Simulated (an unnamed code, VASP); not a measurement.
## Nb in VASP and in the unnamed code

```
Nb
1.0
     0.06609    2.11500    2.11500
     2.11500    0.06609    2.11500
     2.18109    2.18109    0.00000
Nb
1
Cartesian
  0.0000 0.0000 0.0000
```

Change from the starting cell: strain +0.0625 x Voigt [0, 0, 0, 0, 0, 1], atoms carried along.

Alike in both runs: task single point; functional r2SCAN; k mesh 20 × 20 × 20; occupations gaussian, width 0.15 eV; no spin polarisation.

```csv
,VASP,unnamed code
version,VASP 6.6.1,unnamed code
potentials or method,"VASP PAW PBE potentials, release 64 (Nb_sv)","scalar-relativistic, plane waves, PAW"
plane-wave cutoff (eV),520,500
valence electrons in the cell,13,13
```

|  | VASP | unnamed code | unnamed code less VASP |
| --- | --- | --- | --- |
| gap on the k mesh at the Fermi level (eV) | none | none | - |
| pressure (GPa) | -2.5 | -2.3 | +0.21 |
| traceless stress, the component that is largest in VASP (GPa) | 1.75 | 1.80 | +0.044 |

VASP's potentials were made for PBE, not for r2SCAN. A gap of «none» marks a metal or a gap that the smearing closes.

How long it took:

- unnamed code: 32 s of wall time on 1 thread of an Arm Neoverse V1, started by `dft run input.yaml --threads 1 --pin off --max-ram 2560MiB --backend cpu --events-out ev --progress --plain --runs-dir out`.

Each run was timed once on a host shared with other jobs, which can slow it. A run may also have computed things that aren't shown. The unnamed code was a development build.
